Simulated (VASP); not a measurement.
# Ir (Im-3m) in VASP: a series of runs, part 2 of 2

VASP 6.6.1.

### Step 6. Relaxation of cell and atoms, PBE

This run uses another cell than the first one, of 12.79 Å³/atom.

Contents of INCAR:

```
SYSTEM = Ir
PREC     = Accurate       ! precision mode
ENCUT    = 600            ! plane-wave cutoff, eV
EDIFF    = 1E-6           ! SCF threshold, eV
ISMEAR   = -1             ! smearing method
SIGMA    = 0.08           ! smearing width, eV
LREAL    = .FALSE.        ! projectors in reciprocal space
LASPH    = .TRUE.         ! aspherical terms in the spheres
NELM     = 100            ! most SCF steps
ALGO     = Normal         ! electronic algorithm
ISIF     = 3              ! what is computed and relaxed
LWAVE    = .FALSE.        ! write WAVECAR
LCHARG   = .FALSE.        ! write CHGCAR
GGA      = PE             ! functional
IBRION   = 2              ! ionic algorithm
NSW      = 100            ! ionic steps
EDIFFG   = -0.005         ! ionic threshold
```

Contents of KPOINTS:

```
regular mesh
0
G
  19 19 19
  0 0 0
```

Contents of POSCAR:

```
Ir
1.0
   -1.4732965170      1.4732965170      1.4732965170
    1.4732965170     -1.4732965170      1.4732965170
    1.4732965170      1.4732965170     -1.4732965170
Ir
1
Direct
    0.0000000000      0.0000000000      0.0000000000
```

Potentials or basis: VASP PAW PBE potentials, release 64 (Ir).

The run is started by

```sh
cat potpaw_PBE.64/Ir/POTCAR > POTCAR
mpirun -np 1 vasp_std > vasp.out
```

OUTCAR:

```text
SYSTEM = Ir
   PREC = Accurate
   ENCUT = 600
   EDIFF = 1E-6
   ISMEAR = -1
   LREAL = .FALSE.
   LASPH = .TRUE.
   NELM = 100
   ISIF = 3
   GGA = PE
   IBRION = 2
   NSW = 100
   EDIFFG = -0.005

 ion  position               nearest neighbor table
   1  0.000  0.000  0.000-

  LATTYP: Found a body centered cubic cell.
 ALAT       =     2.9465930340

  Lattice vectors:

 A1 = (  -1.4732965170,   1.4732965170,   1.4732965170)
 A2 = (   1.4732965170,  -1.4732965170,   1.4732965170)
 A3 = (   1.4732965170,   1.4732965170,  -1.4732965170)

Analysis of symmetry for initial positions (statically):
=====================================================================
 Subroutine PRICEL returns:
 Original cell was already a primitive cell.

 Routine SETGRP: Setting up the symmetry group for a
 body centered cubic supercell.

 Subroutine GETGRP returns: Found 48 space group operations
 (whereof 48 operations were pure point group operations)
 out of a pool of 48 trial point group operations.

The static configuration has the point symmetry O_h .

Analysis of symmetry for dynamics (positions and initial velocities):
=====================================================================
 Subroutine PRICEL returns:
 Original cell was already a primitive cell.

 Routine SETGRP: Setting up the symmetry group for a
 body centered cubic supercell.

 Subroutine GETGRP returns: Found 48 space group operations
 (whereof 48 operations were pure point group operations)
 out of a pool of 48 trial point group operations.

The dynamic configuration has the point symmetry O_h .

 Subroutine INISYM returns: Found 48 space group operations
 (whereof 48 operations are pure point group operations),
 and found     1 'primitive' translations

----------------------------------------------------------------------------------------

                                     Primitive cell

  volume of cell :      12.7918

  direct lattice vectors                    reciprocal lattice vectors
[... 76 lines left out ...]
   PREC   = accura    normal or accurate (medium, high low for compatibility)
   ISTART =      0    job   : 0-new  1-cont  2-samecut
   ICHARG =      2    charge: 1-file 2-atom 10-const
   ISPIN  =      1    spin polarized calculation?
   LNONCOLLINEAR =      F non collinear calculations
   LSORBIT =      F    spin-orbit coupling
   LASPH  =      T    aspherical Exc in radial PAW
   ENCUT  =  600.0 eV  44.10 Ry    6.64 a.u.   5.10  5.10  5.10*2*pi/ulx,y,z
   NELM   =    100;   NELMIN=  2; NELMDL= -5     # of ELM steps
   EDIFF  = 0.1E-05   stopping-criterion for ELM
   LREAL  =      F    real-space projection
   EDIFFG = -.5E-02   stopping-criterion for IOM
   NSW    =    100    number of steps for IOM
   IBRION =      2    ionic relax: 0-MD 1-quasi-New 2-CG
   NFREE  =      1    steps in history (QN), initial steepest desc. (CG)
   ISIF   =      3    stress and relaxation
   ISYM   =      2    0-nonsym 1-usesym 2-fastsym
   POTIM  = 0.5000    time-step for ionic-motion
   TEBEG  =    0.0;   TEEND  =   0.0 temperature during run
   PSTRESS=    0.0 pullay stress
   NELECT =       9.0000    total number of electrons
   NUPDOWN=      -1.0000    fix difference up-down
   EMIN   =  10.00;   EMAX   =-10.00  energy-range for DOS
   EFERMI =   0.00;   METHOD = LEGACY
   ISMEAR =    -1;   SIGMA  =   0.08  broadening in eV -4-tet -1-fermi 0-gaus
   EFERMI_NEDOS =   21; number of points for ismear=-14 and -15
   IALGO  =     38    algorithm
   IMIX   =      4    mixing-type and parameters
     AMIX     =   0.40;   BMIX     =  1.00
     AMIX_MAG =   1.60;   BMIX_MAG =  1.00
  volume/ion in A,a.u.               =      12.79        86.32
  Fermi-wavevector in a.u.,A,eV,Ry     =   1.456059  2.751552 28.845801  2.120107
  Thomas-Fermi vector in A             =   2.573021
   LORBIT       =      0    0 simple, 1 ext, 2 COOP (PROOUT), +10 PAW based schemes
   GGA     = PE    functional components
   LHFCALC =     F    Hartree Fock is set to
   AEXX    =    0.0000 exact exchange contribution
   IVDW    =     0    specifies the selected vdW correction
   LEPSILON=     F    determine dielectric tensor
   LRPA    =     F    only Hartree local field effects (RPA)
 conjugate gradient relaxation of ions
 non-spin polarized calculation
  energy-cutoff  :      600.00
  volume of cell :       12.79
 maximum number of plane-waves:       439
   NGX = 11   NGY = 11   NGZ = 11

--------------------------------------- Ionic step        1  -------------------------------------------

 number of electron       8.9999999 magnetization

 Free energy of the ion-electron system (eV)
  ---------------------------------------------------
  ext. energy  EPLUGINS =         0.00000000
  ---------------------------------------------------
  free energy    TOTEN  =        -7.77777742 eV

  energy without entropy =       -7.73568913  energy(sigma->0) =       -7.75673328

 E-fermi :  11.9508     XC(G=0): -14.5748

 val. band max:       11.9491480495   @ k =   0.3158   0.1053   0.0000
 cond. band min:      11.9517060796   @ k =   0.2105   0.2105   0.2105
 fundamental gap:      0.0025580300
 Fermi energy:        11.9507704378
[... 781 lines left out ...]
--------------------------------------- Ionic step        8  -------------------------------------------

 number of electron       9.0000002 magnetization

 Free energy of the ion-electron system (eV)
  ---------------------------------------------------
  ext. energy  EPLUGINS =         0.00000000
  ---------------------------------------------------
  free energy    TOTEN  =        -8.24251432 eV

  energy without entropy =       -8.19014795  energy(sigma->0) =       -8.21633114

 E-fermi :   9.1012     XC(G=0): -13.5925

 val. band max:        9.0982055933   @ k =   0.2632   0.2105   0.1053
 cond. band min:       9.1050606735   @ k =   0.2632   0.2105   0.0526
 fundamental gap:      0.0068550802
 Fermi energy:         9.1012485304
[... 292 lines left out ...]
  FREE ENERGIE OF THE ION-ELECTRON SYSTEM (eV)
  ---------------------------------------------------
  free  energy   TOTEN  =        -8.2425143243 eV

  energy  without entropy=       -8.1901479512  energy(sigma->0) =       -8.21633114

 reached required accuracy - stopping structural energy minimisation
```

OSZICAR:

```text
N       E                     dE             d eps       ncg     rms          rms(c)
DAV:   1     0.499819376709E+02    0.49982E+02   -0.49724E+03  3528   0.117E+03
DAV:   2    -0.754543195996E+01   -0.57527E+02   -0.56356E+02  3568   0.224E+02
DAV:   3    -0.817643574356E+01   -0.63100E+00   -0.62814E+00  4488   0.316E+01
DAV:   4    -0.818199119518E+01   -0.55555E-02   -0.55533E-02  4376   0.232E+00
[... 64 lines left out ...]
DAV:   1    -0.824479491592E+01   -0.29025E-02   -0.84367E-02  3520   0.476E+00    0.388E-01
DAV:   2    -0.824270629327E+01    0.20886E-02   -0.58171E-03  3680   0.103E+00    0.150E-01
DAV:   3    -0.824251316621E+01    0.19313E-03   -0.91515E-04  4160   0.370E-01    0.599E-02
DAV:   4    -0.824251407245E+01   -0.90624E-06   -0.20901E-05  4168   0.497E-02    0.280E-03
DAV:   5    -0.824251432429E+01   -0.25184E-06   -0.35018E-07  2488   0.477E-03
   8 F= -.82425143E+01 E0= -.82163311E+01  d E =-.112210E-03
```

CONTCAR:

```text
Ir
   1.00000000000000
    -1.5563156256330248    1.5563156256330248    1.5563156256330248
     1.5563156256330248   -1.5563156256330248    1.5563156256330248
     1.5563156256330248    1.5563156256330248   -1.5563156256330248
  Ir
     1
Direct
     0.0000000000000000    0.0000000000000000    0.0000000000000000

  0.00000000E+00  0.00000000E+00  0.00000000E+00
```

Wall time 2.4 min (1 thread of Intel Xeon 8259CL, shared host); peak memory 0.16 GiB.

What came out:

```
Free energy                           : -8.2425 eV
Relaxed volume                        : 15.08 Å³/atom
Relaxed cell                          : a = 2.696 Å, b = 2.696 Å, c = 2.696 Å, α = 109.47°, β = 109.47°, γ = 109.47°
Space group after relaxing (to 0.1 Å) : Im-3m (No. 229)
Pressure after relaxing               : 0.0 GPa
Band gap on the k mesh                : zero (an odd number of electrons rules out a gap without spin polarisation)
```

Final structure:
```
Ir
1.0
    -1.55632    1.55632    1.55632
     1.55632   -1.55632    1.55632
     1.55632    1.55632   -1.55632
Ir
1
Direct
  0.00000 0.00000 0.00000
```

Levels at points of the mesh, in eV from the Fermi level:
```
           k point  band 1  band 2  band 3  band 4  band 5  band 6  band 7  band 8
(0.00, 0.00, 0.00)  -10.20   -3.38   -3.38   -3.38   -0.49   -0.49   16.94   16.94
```

Caveat: the volume moved by over 15 % at a fixed basis, so the end points are rough; spin-orbit coupling is left out, which moves the levels of the heavy elements.

### Step 7. Summary

| task | cell | cutoff (eV) | gap on the mesh (eV) | pressure (GPa) |
| --- | --- | --- | --- | --- |
| single point | a = 2.640 Å, angles 109.5°, 1 atom | 520 | none | 22.7 |
| single point | a = 2.667 Å, angles 109.5°, 1 atom | 520 | none | 10.7 |
| single point | a = 2.694 Å, angles 109.5°, 1 atom | 520 | none | 0.4 |
| single point | a = 2.721 Å, angles 109.5°, 1 atom | 520 | none | -8.0 |
| relaxation of cell and atoms | relaxed from a = 2.552 Å, angles 109.5°, 1 atom | 600 | none | 0.0 |

Alike in all rows: level PBE; potentials or basis VASP PAW PBE potentials, release 64 (Ir); no spin polarisation; k mesh 19 × 19 × 19; smearing fermi-dirac 0.08 eV.

Caveats: spin-orbit coupling is left out, which moves the levels of the heavy elements; the cell stands under pressure (at least some runs); the cell stands under tension (at least some runs); the volume moved by over 15 % at a fixed basis, so the end points are rough (at least some runs).

Absolute energies hang on the potentials; compare differences alone.
